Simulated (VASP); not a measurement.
Input of a VASP 6.6.1 run:

The input INCAR:

```
SYSTEM = Si16C16N
PREC = Accurate
ENCUT = 520
EDIFF = 1E-6
ISMEAR = -1
SIGMA = 0.01
LREAL = Auto
LASPH = .True.
NELM = 200
ALGO = Normal
ISIF = 2
LWAVE = .False.
LCHARG = .False.
ISPIN = 2
MAGMOM = 0 0 0.02 0 0 0 0 0 0 0 0 0 0.01 0 0 0 0.01 0.01 0 0.02 0 0 0.02 0.01 0.01 0 0 0 0.23 0 0.02 0 0.03
LORBIT = 11
NUPDOWN = 1.0
GGA = PE
NBANDS = 92
GGA_COMPAT = .False.
```

The input KPOINTS:

```
regular mesh
0
Gamma
  1 1 1
  0 0 0
```

POSCAR

```
Si16C16N
1.0
    6.1879230300      0.0000000600      0.0000000000
   -3.0939615600      5.3588985100      0.0000000000
    0.0000000000      0.0000000000     10.1287833600
Si C N
16 16 1
Direct
    0.3304085704      0.1753630010      0.9424771955
    0.1585466170      0.3317684861      0.4363464641
   -0.0007357728      0.0264927494      0.6935475562
   -0.0021523041      0.0134413768      0.1958416701
    0.3334720898      0.6754332046      0.9372192520
    0.1622834216      0.8346718114      0.4409872369
    0.0086811378      0.4854192849      0.6794195243
   -0.0027339476      0.5103593796      0.1905155587
    0.8316782062      0.1837995028      0.9398623599
    0.6607034133      0.3316007210      0.4376219489
    0.4966892235     -0.0010400694      0.6913788572
    0.4962479921      0.0047833815      0.1886384483
    0.8336189853      0.6980665852      0.9591407805
    0.6561328105      0.8312826669      0.4416875540
    0.4688025497      0.4674478211      0.6814489389
    0.4947432124      0.5045595794      0.1922680420
    0.3135125688      0.1489551357      0.7532958217
    0.1627919445      0.3435662312      0.2513974408
   -0.0114906830     -0.0055996349      0.5057778028
    0.0027609208      0.0277287187      0.0138469691
    0.3362002049      0.6623440700      0.7457101388
    0.1641956991      0.8439988460      0.2520185732
   -0.0035182963      0.4981231815      0.4930831835
   -0.0014836850      0.5212231615     -0.0013512480
    0.8283179940      0.1747343061      0.7510087296
    0.6630218873      0.3366028207      0.2483287178
    0.4946373979      0.0024930051      0.5036085358
    0.4979694124      0.0067364166     -0.0025403356
    0.7815695403      0.5612952281      0.7321570516
    0.6615202910      0.8380888487      0.2528012916
    0.4878286510      0.4932105614      0.4944270472
    0.4978551012      0.5089271086      0.0043570135
   -0.1638780509     -0.2219488009      0.7942207114
```

Potentials or basis: VASP PAW PBE potentials, release 64 (Si, C, N).

The run is started by

```bash
$ cat potpaw_PBE.64/Si/POTCAR potpaw_PBE.64/C/POTCAR potpaw_PBE.64/N/POTCAR > POTCAR
$ mpirun -np 1 vasp_gam > vasp.out
```

(1) What does it give for the pressure?

(2) Predict the largest force.

Answers

(1) 10.4 GPa.

(2) 0.101 eV/Å.

Caveat: the k points lie up to 1.17 Å⁻¹ apart, too coarse for converged energies, forces and pressures; the total moment is fixed, so each spin has its own Fermi level and the state may be an excited one.

Cost: the PBE single point behind this (33 atoms in its input) took 2.4 min on one MPI rank of Intel Xeon 8481C. The host was shared, so the time is rough.
